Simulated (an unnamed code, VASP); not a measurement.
**One calculation of Mn2Zn, two programs**

The input INCAR:

```
SYSTEM = Mn2Zn
PREC     = Accurate       ! precision mode
ENCUT    = 600            ! plane-wave cutoff, eV
EDIFF    = 1E-6           ! SCF threshold, eV
ISMEAR   = 0              ! smearing method
SIGMA    = 0.1            ! smearing width, eV
LREAL    = .False.        ! projectors in reciprocal space
LASPH    = .True.         ! aspherical terms in the spheres
NELM     = 150            ! most SCF steps
ALGO     = Fast           ! electronic algorithm
ISIF     = 3              ! what is computed and relaxed
LWAVE    = .False.        ! write WAVECAR
LCHARG   = .False.        ! write CHGCAR
ISPIN    = 2              ! spin polarisation
MAGMOM   = 2.95 2.95 0    ! initial moments
LORBIT   = 11             ! projections on sites
LMAXMIX  = 4              ! l up to which the mixer works
GGA      = PE             ! functional
IBRION   = 2              ! ionic algorithm
NSW      = 90             ! ionic steps
EDIFFG   = -0.04          ! ionic threshold
```

File KPOINTS:

```
regular mesh
0
Gamma
  6 6 6
  0 0 0
```

Contents of POSCAR:

```
Mn2Zn
1.0
    0.0000000000      2.6979912068      2.6979912068
    2.6979912068      0.0000000000      2.6979912068
    2.6979912068      2.6979912068      0.0000000000
Mn Zn
2 1
Direct
    0.2500000000      0.2500000000      0.2500000000
    0.7500000000      0.7500000000      0.7500000000
    0.0000000000      0.0000000000      0.0000000000
```

Input for the unnamed code:

```yaml
crystal:
  lattice:
    - [0.0, 2.6979912068, 2.6979912068]
    - [2.6979912068, 0.0, 2.6979912068]
    - [2.6979912068, 2.6979912068, 0.0]
  atoms:
    - { symbol: Mn, position: [0.25, 0.25, 0.25], spin: 2.95 }
    - { symbol: Mn, position: [0.75, 0.75, 0.75], spin: 2.95 }
    - { symbol: Zn, position: [0.0, 0.0, 0.0] }
basis:
  ecutwfc: 420
kpoints:
  mp_grid: { grid: [6, 6, 6] }
hamiltonian:
  xc: pbe
scf:
  occupations: { method: gaussian, width: 0.1 }
  lower_state_search: "off"
output:
  forces: true
  stress: true
  eigenvalues: true
  populations: true
magnetization:
  spin_polarized: true
relax:
  adjacent_minimum: "off"
  f_tol: 0.04
  max_steps: 70
  cell: { stress_tol: 0.4 }
```

Alike in both runs: task relaxation of cell and atoms; functional PBE; k mesh 6 × 6 × 6; occupations gaussian, width 0.1 eV; collinear spin.

|  | VASP | unnamed code |
| --- | --- | --- |
| version | VASP 6.6.1 | unnamed code |
| potentials or method | VASP PAW PBE potentials, release 64 (Mn_pv, Zn), cutoff 600 eV | scalar-relativistic, plane waves, PAW |
| valence electrons in the cell | 38 | 42 |

The unnamed code gave:

| Quantity | Value |
| --- | --- |
| gap on the k mesh at the Fermi level, each at its own relaxed structure (eV) | none |
| net moment per atom (μB) | 2.39 |
| size of the moment on the site where the two differ most (μB) | 3.46 |
| relaxed volume (Å³/atom) | 16.71 |
| relaxed length of the cell vector where the two differ most in proportion (Å) | 4.138 |

Task: Estimate VASP's values.

Result: gap on the k mesh at the Fermi level, each at its own relaxed structure (eV): none; net moment per atom (μB): 2.39; size of the moment on the site where the two differ most (μB): 3.53; relaxed volume (Å³/atom): 16.81; relaxed length of the cell vector where the two differ most in proportion (Å): 4.147.

Site moments also hang on the region over which each program counts them. A gap of «none» marks a metal or a gap that the smearing closes. VASP's potentials hold 38 valence electrons a cell and the unnamed code's 42, so a difference there can come from the potentials and not from the codes.

Noted on VASP's run: the volume moved by over 15 %.

Run times:

|  | unnamed code | VASP |
| --- | --- | --- |
| wall time | 10 s | not given |
| run on | 1 thread | 1 core |
| processor | Intel Xeon 6975P-C (Granite Rapids) | Intel Xeon 8259CL |
| launch command | `dft run input.yaml --threads 1 --pin off --max-ram 2560MiB --backend cpu --events-out ev --progress --plain --runs-dir out` | `mpirun -np 1 vasp_std > vasp.out` |

Each time is that of a single run on a host shared with other jobs, which can slow it. The unnamed code's time covers its whole relaxation, of 7 steps. The unnamed code was a development build. These times show the scale of the cost.
